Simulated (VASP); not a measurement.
# LiTaBe2N3 (P6/mmm) in VASP: relaxation of cell and atoms with PBE

Aim: the relaxation of cell and atoms of LiTaBe2N3 with PBE.

Everything below comes from runs of VASP 6.6.1. Logs are shortened: lines on timing, memory, paths and dates and some standing lists are left out, and cuts for length are marked.

## 1. The cell of the first run

It takes space group P6/mmm (No. 191, hexagonal). Conventional cell: a = 4.582 Å, b = 4.582 Å, c = 4.963 Å, α = 90.00°, β = 90.00°, γ = 120.00°. Li (site symmetry 6/mmm) has 2 Ta at 2.48 Å and 12 N at 3.38 Å within 3.4 Å. Ta (site symmetry 6/mmm) has 6 N at 2.29 Å and 2 Li at 2.48 Å and 6 Be at 2.65 Å within 3.0 Å. Within 1.8 Å of Be (site symmetry -6m2) lie 3 N at 1.32 Å. Within 1.8 Å of N (site symmetry mmm) lie 2 Be at 1.32 Å.

The cell was generated, and may not be a known phase.

## 2. Relaxation of cell and atoms, PBE

Contents of INCAR:

```
SYSTEM = LiTaBe2N3
ALGO     = Normal         ! electronic algorithm
EDIFF    = 1E-7           ! SCF threshold, eV
EDIFFG   = -0.08          ! ionic threshold
ENCUT    = 750            ! plane-wave cutoff, eV
GGA      = PE             ! functional
GGA_COMPAT= .FALSE.      
IBRION   = 2              ! ionic algorithm
ISIF     = 3              ! what is computed and relaxed
ISMEAR   = 0              ! smearing method
LASPH    = .TRUE.         ! aspherical terms in the spheres
LCHARG   = .FALSE.        ! write CHGCAR
LREAL    = .FALSE.        ! projectors in reciprocal space
LWAVE    = .FALSE.        ! write WAVECAR
NELM     = 120            ! most SCF steps
NELMIN   = 4            
NSW      = 36             ! ionic steps
PREC     = Accurate       ! precision mode
SIGMA    = 0.15           ! smearing width, eV
```

Contents of KPOINTS:

```
k-points
0
G
  3 3 3
  0 0 0
```

Contents of POSCAR:

```
LiTaBe2N3
1.0
    4.5819277100      0.0000000000      0.0000000000
   -2.2909638600      3.9680658000      0.0000000000
    0.0000000000      0.0000000000      4.9626473900
Li Ta Be N
1 1 2 3
Direct
    0.0000000000      0.0000000000      0.5000000000
    0.0000000000      0.0000000000      0.0000000000
    0.3333333300      0.6666666700      0.0000000000
    0.6666666700      0.3333333300      0.0000000000
    0.5000000000      0.0000000000      0.0000000000
    0.0000000000      0.5000000000      0.0000000000
    0.5000000000      0.5000000000      0.0000000000
```

Potentials or basis: VASP PAW PBE potentials, release 64 (Li_sv, Ta_pv, Be, N).

Command:

```
$ cat potpaw_PBE.64/Li_sv/POTCAR potpaw_PBE.64/Ta_pv/POTCAR potpaw_PBE.64/Be/POTCAR potpaw_PBE.64/N/POTCAR > POTCAR
$ mpirun -np 1 vasp_std > vasp.out
```

OUTCAR:

```text
SYSTEM = LiTaBe2N3
   EDIFF = 1E-7
   EDIFFG = -0.08
   ENCUT = 750
   GGA = PE
   IBRION = 2
   ISIF = 3
   ISMEAR = 0
   LASPH = .TRUE.
   LREAL = .FALSE.
   NELM = 120
   NELMIN = 4
   NSW = 36
   PREC = Accurate

 ion  position               nearest neighbor table
   1  0.000  0.000  0.500-   2 2.48   2 2.48
   2  0.000  0.000  0.000-   5 2.29   5 2.29   7 2.29   7 2.29   6 2.29   6 2.29   1 2.48   1 2.48
                             4 2.65   3 2.65   4 2.65   3 2.65   3 2.65   4 2.65
   3  0.333  0.667  0.000-   6 1.32   5 1.32   7 1.32   2 2.65   2 2.65   2 2.65
   4  0.667  0.333  0.000-   6 1.32   5 1.32   7 1.32   2 2.65   2 2.65   2 2.65
   5  0.500  0.000  0.000-   3 1.32   4 1.32   2 2.29   2 2.29
   6  0.000  0.500  0.000-   3 1.32   4 1.32   2 2.29   2 2.29
   7  0.500  0.500  0.000-   3 1.32   4 1.32   2 2.29   2 2.29

  LATTYP: Found a hexagonal cell.
 ALAT       =     4.5819277100
 C/A-ratio  =     1.0830915947

  Lattice vectors:

 A1 = (   4.5819277100,   0.0000000000,   0.0000000000)
 A2 = (  -2.2909638600,   3.9680658000,   0.0000000000)
 A3 = (   0.0000000000,   0.0000000000,   4.9626473900)

Analysis of symmetry for initial positions (statically):
=====================================================================
 Subroutine PRICEL returns:
 Original cell was already a primitive cell.

 Routine SETGRP: Setting up the symmetry group for a
 hexagonal supercell.

 Subroutine GETGRP returns: Found 24 space group operations
 (whereof 24 operations were pure point group operations)
 out of a pool of 24 trial point group operations.

The static configuration has the point symmetry D_6h.

Analysis of symmetry for dynamics (positions and initial velocities):
=====================================================================
 Subroutine PRICEL returns:
 Original cell was already a primitive cell.

 Routine SETGRP: Setting up the symmetry group for a
 hexagonal supercell.

 Subroutine GETGRP returns: Found 24 space group operations
 (whereof 24 operations were pure point group operations)
 out of a pool of 24 trial point group operations.

The dynamic configuration has the point symmetry D_6h.

 Subroutine INISYM returns: Found 24 space group operations
 (whereof 24 operations are pure point group operations),
 and found     1 'primitive' translations

----------------------------------------------------------------------------------------

                                     Primitive cell

  volume of cell :      90.2278

  direct lattice vectors                    reciprocal lattice vectors
     4.581927710  0.000000000  0.000000000     0.218248751  0.126005975  0.000000000
    -2.290963860  3.968065800  0.000000000     0.000000000  0.252011950  0.000000000
     0.000000000  0.000000000  4.962647390     0.000000000  0.000000000  0.201505350

  length of vectors
     4.581927710  4.581927717  4.962647390     0.252011950  0.252011950  0.201505350

  position of ions in fractional coordinates (direct lattice)
     0.000000000  0.000000000  0.500000000
     0.000000000  0.000000000  0.000000000
     0.333333330  0.666666670  0.000000000
     0.666666670  0.333333330  0.000000000
     0.500000000  0.000000000  0.000000000
     1.000000000  0.500000000  0.000000000
     0.500000000  0.500000000  0.000000000

  ion indices of the primitive-cell ions
   primitive index   ion index
                 1           1
                 2           2
                 3           3
                 4           4
                 5           5
                 6           6
                 7           7

----------------------------------------------------------------------------------------

 KPOINTS: k-points

Automatic generation of k-mesh.
 Grid dimensions read from file:
 generate k-points for:    3    3    3

 Generating k-lattice:

  Cartesian coordinates                     Fractional coordinates (reciprocal lattice)
     0.072749584  0.042001992  0.000000000     0.333333333 -0.000000000  0.000000000
     0.000000000  0.084003983  0.000000000     0.000000000  0.333333333  0.000000000
     0.000000000  0.000000000  0.067168450     0.000000000  0.000000000  0.333333333

  Length of vectors
     0.084003983  0.084003983  0.067168450

  Shift w.r.t. Gamma in fractional coordinates (k-lattice)
     0.000000000  0.000000000  0.000000000

 Subroutine IBZKPT returns following result:
 ===========================================

 Found      6 irreducible k-points:

 Following reciprocal coordinates:
            Coordinates               Weight
  0.000000  0.000000  0.000000      1.000000
  0.333333 -0.000000  0.000000      6.000000
  0.333333  0.333333  0.000000      2.000000
  0.000000  0.000000  0.333333      2.000000
  0.333333 -0.000000  0.333333     12.000000
  0.333333  0.333333  0.333333      4.000000
   k-points           NKPTS =      6   k-points in BZ     NKDIM =      6   number of bands    NBANDS=     20
   number of dos      NEDOS =    301   number of ions     NIONS =      7
   total plane-waves  NPLWV =  84672
   dimension x,y,z NGX =    42 NGY =   42 NGZ =   48
   dimension x,y,z NGXF=    84 NGYF=   84 NGZF=   96
   ions per type =               1   1   2   3
   NGX,Y,Z   is equivalent  to a cutoff of  15.24, 15.24, 16.08 a.u.
   NGXF,Y,Z  is equivalent  to a cutoff of  30.48, 30.48, 32.16 a.u.
 SYSTEM =  LiTaBe2N3
   PREC   = accura    normal or accurate (medium, high low for compatibility)
   ISTART =      0    job   : 0-new  1-cont  2-samecut
   ICHARG =      2    charge: 1-file 2-atom 10-const
   ISPIN  =      1    spin polarized calculation?
   LNONCOLLINEAR =      F non collinear calculations
   LSORBIT =      F    spin-orbit coupling
   LASPH  =      T    aspherical Exc in radial PAW
   ENCUT  =  750.0 eV  55.12 Ry    7.42 a.u.  10.23 10.23 11.08*2*pi/ulx,y,z
   NELM   =    120;   NELMIN=  4; NELMDL= -5     # of ELM steps
   EDIFF  = 0.1E-06   stopping-criterion for ELM
   LREAL  =      F    real-space projection
   EDIFFG = -.8E-01   stopping-criterion for IOM
   NSW    =     36    number of steps for IOM
   IBRION =      2    ionic relax: 0-MD 1-quasi-New 2-CG
   NFREE  =      1    steps in history (QN), initial steepest desc. (CG)
   ISIF   =      3    stress and relaxation
   ISYM   =      2    0-nonsym 1-usesym 2-fastsym
   POTIM  = 0.5000    time-step for ionic-motion
   TEBEG  =    0.0;   TEEND  =   0.0 temperature during run
   PSTRESS=    0.0 pullay stress
   NELECT =      33.0000    total number of electrons
   NUPDOWN=      -1.0000    fix difference up-down
   EMIN   =  10.00;   EMAX   =-10.00  energy-range for DOS
   EFERMI =   0.00;   METHOD = LEGACY
   ISMEAR =     0;   SIGMA  =   0.15  broadening in eV -4-tet -1-fermi 0-gaus
   EFERMI_NEDOS =   21; number of points for ismear=-14 and -15
   IALGO  =     38    algorithm
   IMIX   =      4    mixing-type and parameters
     AMIX     =   0.40;   BMIX     =  1.00
     AMIX_MAG =   1.60;   BMIX_MAG =  1.00
  volume/ion in A,a.u.               =      12.89        86.98
  Fermi-wavevector in a.u.,A,eV,Ry     =   1.170755  2.212406 18.649056  1.370667
  Thomas-Fermi vector in A             =   2.307209
   LORBIT       =      0    0 simple, 1 ext, 2 COOP (PROOUT), +10 PAW based schemes
   GGA     = PE    functional components
   LHFCALC =     F    Hartree Fock is set to
   AEXX    =    0.0000 exact exchange contribution
   IVDW    =     0    specifies the selected vdW correction
   LEPSILON=     F    determine dielectric tensor
   LRPA    =     F    only Hartree local field effects (RPA)
 conjugate gradient relaxation of ions
 non-spin polarized calculation
 Gauss-broadening in eV      SIGMA  =   0.15
  energy-cutoff  :      750.00
  volume of cell :       90.23
 maximum number of plane-waves:      4224
 NGX is ok and might be reduce to    42

--------------------------------------- Ionic step        1  -------------------------------------------

 number of electron      32.9999999 magnetization

 Free energy of the ion-electron system (eV)
  ---------------------------------------------------
  ext. energy  EPLUGINS =         0.00000000
  ---------------------------------------------------
  free energy    TOTEN  =       -39.14399270 eV

  energy without entropy =      -39.09079747  energy(sigma->0) =      -39.11739508

 E-fermi :   1.7292     XC(G=0):  -8.8706

 val. band max:        1.7224503871   @ k =   0.0000   0.0000   0.0000
 cond. band min:       2.3008550457   @ k =   0.0000   0.0000   0.0000
 fundamental gap:      0.5784046585
 Fermi energy:         1.7291673699

 k-point     1 :       0.0000    0.0000    0.0000
  band No.  band energies     occupation
      1     -44.1140      2.00000
      2     -32.7230      2.00000
      3     -32.7230      2.00000
      4     -32.5736      2.00000
      5     -13.7184      2.00000
      6     -11.4982      2.00000
[... 12 lines left out ...]
     19       3.4861      0.00000
[... 152 lines left out ...]
  energy  without entropy=      -39.0907974694  energy(sigma->0) =      -39.11739508

--------------------------------------- Ionic step        2  -------------------------------------------

 number of electron      32.9999992 magnetization

 E-fermi :  -0.7115     XC(G=0):  -7.2798

 val. band max:       -0.7479875086   @ k =   0.3333   0.3333   0.3333
 cond. band min:      -0.6023645557   @ k =   0.3333   0.3333   0.0000
 fundamental gap:      0.1456229529
 Fermi energy:        -0.7114719304

 k-point     1 :       0.0000    0.0000    0.0000
  band No.  band energies     occupation
      1     -46.8305      2.00000
      2     -36.3799      2.00000
      3     -36.3799      2.00000
      4     -36.0250      2.00000
      5     -13.6829      2.00000
      6     -12.5939      2.00000
[... 12 lines left out ...]
     19       0.2665      0.00000
[... 357 lines left out ...]
  energy  without entropy=      -43.1810740041  energy(sigma->0) =      -43.20205299

--------------------------------------- Ionic step        8  -------------------------------------------

 number of electron      33.0000005 magnetization

 Free energy of the ion-electron system (eV)
  ---------------------------------------------------
  ext. energy  EPLUGINS =         0.00000000
  ---------------------------------------------------
  free energy    TOTEN  =       -43.23107387 eV

  energy without entropy =      -43.18860419  energy(sigma->0) =      -43.20983903

 E-fermi :   0.0015     XC(G=0):  -7.5269

 val. band max:       -0.1233362105   @ k =   0.3333   0.3333   0.3333
 cond. band min:       0.0761914198   @ k =   0.0000   0.0000   0.0000
 fundamental gap:      0.1995276304
 Fermi energy:         0.0014995237

 k-point     1 :       0.0000    0.0000    0.0000
  band No.  band energies     occupation
      1     -46.4444      2.00000
      2     -35.2726      2.00000
      3     -35.2726      2.00000
      4     -35.0060      2.00000
      5     -14.1162      2.00000
      6     -12.4595      2.00000
[... 12 lines left out ...]
     19       1.2829      0.00000
[... 148 lines left out ...]
  FREE ENERGIE OF THE ION-ELECTRON SYSTEM (eV)
  ---------------------------------------------------
  free  energy   TOTEN  =       -43.2310738680 eV

  energy  without entropy=      -43.1886041924  energy(sigma->0) =      -43.20983903

 reached required accuracy - stopping structural energy minimisation
```

Run time: 2.8 min. Hardware: 1 thread of Intel Xeon 8481C, shared host; peak memory 0.31 GiB.

What came out:

```
Free energy                           : -43.2311 eV
Relaxed volume                        : 18.40 Å³/atom
Relaxed cell                          : a = 5.118 Å, b = 5.118 Å, c = 5.677 Å, α = 90.00°, β = 90.00°, γ = 120.00°
Space group after relaxing (to 0.1 Å) : P6/mmm (No. 191)
Energy gained by relaxing             : 583.9 meV/atom
Ionic steps                           : 8
Pressure after relaxing               : 0.2 GPa
Band gap on the k mesh                : zero (an odd number of electrons rules out a gap without spin polarisation)
```

The path:
| step | energy change (eV) | largest force (eV/Å) | pressure (GPa) | volume (Å³) |
| --- | --- | --- | --- | --- |
| 1 | 0.0000 | 0.0000 | 47.16 | 90.23 |
| 2 | -1.3557 | 0.0000 | -13.00 | 147.78 |
| 3 | -3.7903 | 0.0000 | 1.02 | 116.64 |
| 4 | -3.7945 | 0.0000 | 1.72 | 115.84 |
| 5 | -3.7947 | 0.0000 | 2.21 | 115.29 |
| 6 | -3.9419 | 0.0000 | 1.47 | 119.03 |
| 7 | -4.0790 | 0.0000 | 0.44 | 126.65 |
| 8 | -4.0871 | 0.0000 | 0.25 | 128.77 |

Final structure:
```cif
data_structure
_symmetry_space_group_name_H-M 'P 1'
_symmetry_Int_Tables_number 1
_cell_length_a 5.1177
_cell_length_b 5.1177
_cell_length_c 5.6774
_cell_angle_alpha 90.000
_cell_angle_beta 90.000
_cell_angle_gamma 120.000
_cell_volume 128.77
loop_
_atom_site_label
_atom_site_type_symbol
_atom_site_fract_x
_atom_site_fract_y
_atom_site_fract_z
_atom_site_occupancy
Li1 Li 0.00000 0.00000 0.50000 1
Ta1 Ta 0.00000 0.00000 0.00000 1
Be1 Be 0.33333 0.66667 0.00000 1
Be2 Be 0.66667 0.33333 0.00000 1
N1 N 0.50000 0.00000 0.00000 1
N2 N 0.00000 0.50000 0.00000 1
N3 N 0.50000 0.50000 0.00000 1
```

Levels at points of the mesh, in eV from the Fermi level:
```
           k point  band 15  band 16  band 17  band 18  band 19  band 20
(0.00, 0.00, 0.00)     0.11     0.11     1.00     1.00     1.28     1.96
```

Caveat: the k points lie up to 0.47 Å⁻¹ apart in the final cell, too coarse for converged energies and pressures of a metal; the volume moved by over 15 % at a fixed basis, so the end points are rough; spin-orbit coupling is left out, which moves the levels of the heavy elements; an odd number of electrons without spin polarisation forces a metal; a magnetic or distorted state may lie lower.

The gap in the log of VASP goes by the Fermi energy; the results here count the filled bands.